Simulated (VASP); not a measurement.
Input of a VASP 6.6.1 run:

The input INCAR:

```
PREC = Accurate ; ENCUT = 520
EDIFF = 1E-6 ; ISMEAR = 0
SIGMA = 0.04 ; LREAL = F
LASPH = T ; NELM = 120
ALGO = Normal ; ISIF = 2
LWAVE = F ; LCHARG = T
LDIPOL = T ; IDIPOL = 3
DIPOL = 0.5 0.5 0.691 ; GGA = PS
IVDW = 13 ; LELF = T
LVHAR = T ; LVACPOTAV = T
NBANDS = 26 ; GGA_COMPAT = F
NELMDL = -8
```

Contents of KPOINTS:

```
Automatic mesh
0
Gamma
  9 9 1
```

Contents of POSCAR:

```
C
1.0
    4.9137360719      0.0000000000      0.0000000000
   -2.4568680360      4.2554202657      0.0000000000
    0.0000000000      0.0000000000     21.5439266075
C
8
Direct
    0.8332995914     -0.0000659865      0.6911522171
    0.8333010887      0.5000337419      0.6911522171
    0.3333333333      0.0000000000      0.6908912652
    0.3333993199      0.5000322446      0.6911522171
   -0.0000659865      0.8332995914      0.6911522171
    0.0000000000      0.3333333333      0.6908912652
    0.5000337419      0.8333010887      0.6911522171
    0.5000322446      0.3333993199      0.6911522171
```

Potentials or basis: VASP PAW PBE potentials, release 64 (C).

The run is started by

```bash
$ cat potpaw_PBE.64/C/POTCAR > POTCAR
$ mpirun -np 1 vasp_std > vasp.out
```

(1) Estimate the dispersion energy per atom.

(2) Predict the band gap on the k mesh.

Answers

(1) -0.049 eV.

(2) zero (filled and empty bands touch).

The PBEsol+D4 single point behind this (8 atoms in its input) needed 3.7 min on one MPI rank of Intel Xeon 8481C. The host was shared with other jobs.
